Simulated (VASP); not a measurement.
Write the native input for VASP 6.6.1 that does the following.

```yaml
Task: relaxation of cell and atoms
Functional: PBE
Potentials_or_basis: VASP PAW PBE potentials, release 64 (Ta_pv, Sn_d)
Cutoff: 500 eV
k_mesh: 4 × 4 × 2
Occupations: gaussian, width 0.2 eV
Spin: no spin polarisation
Dipole_correction: no
Further_INCAR_settings: ALGO = Normal; EDIFF = 1e-07; IBRION = 2; EDIFFG = -0.08; NSW = 36; ISIF = 3
```

The structure of Ta2Sn3 lies in POSCAR:

```
Ta2Sn3
1.0
    4.4200000000      0.0000000000      0.0000000000
   -2.2100000000      3.8278322800      0.0000000000
    0.0000000000      0.0000000000     13.2200000000
Ta Sn
4 6
Direct
    0.3333333300      0.6666666700      0.3570000000
    0.6666666700      0.3333333300      0.6430000000
    0.3333333300      0.6666666700      0.1430000000
    0.6666666700      0.3333333300      0.8570000000
    0.6666666700      0.3333333300      0.4300000000
    0.3333333300      0.6666666700      0.5700000000
    0.6666666700      0.3333333300      0.0700000000
    0.3333333300      0.6666666700      0.9300000000
    0.0000000000      0.0000000000      0.7500000000
    0.0000000000      0.0000000000      0.2500000000
```

The input as run:

INCAR

```
SYSTEM = Ta2Sn3
PREC = Accurate
ENCUT = 500
EDIFF = 1E-7
ISMEAR = 0
SIGMA = 0.2
LREAL = .False.
LASPH = .True.
NELM = 120
ALGO = Normal
ISIF = 3
LWAVE = .False.
LCHARG = .False.
GGA = PE
IBRION = 2
NSW = 36
EDIFFG = -0.08
GGA_COMPAT = .False.
NELMIN = 4
```

KPOINTS

```
Automatic mesh
0
Gamma
  4 4 2
  0 0 0
```

Potentials or basis: VASP PAW PBE potentials, release 64 (Ta_pv, Sn_d).

Run with:

```console
$ cat potpaw_PBE.64/Ta_pv/POTCAR potpaw_PBE.64/Sn_d/POTCAR > POTCAR
$ mpirun -np 1 vasp_std > vasp.out
```

It gave:

```json
{"Relaxed volume": "24.29 Å³/atom", "Relaxed cell": "a = 4.362 Å, b = 4.362 Å, c = 14.741 Å, α = 90.00°, β = 90.00°, γ = 120.00°", "Space group after relaxing (to 0.1 Å)": "P6_3/mmc (No. 194)", "Energy gained by relaxing": "175.9 meV/atom", "Ionic steps": "14", "Pressure after relaxing": "0.3 GPa", "Largest force after relaxing": "0.046 eV/Å", "Band gap on the k mesh": "zero (bands 64 and 65 overlap by 0.19 eV)"}
```

Caveat: the k points lie up to 0.42 Å⁻¹ apart in the final cell; spin-orbit coupling is left out, which moves the levels of the heavy elements; the relaxation stopped at a loose force limit of 0.08 eV/Å, so its end isn't a converged minimum.

Wall time 45 min on 1 thread of Oxide Virtual Turin-like Processor (shared host), peak memory 0.33 GiB.
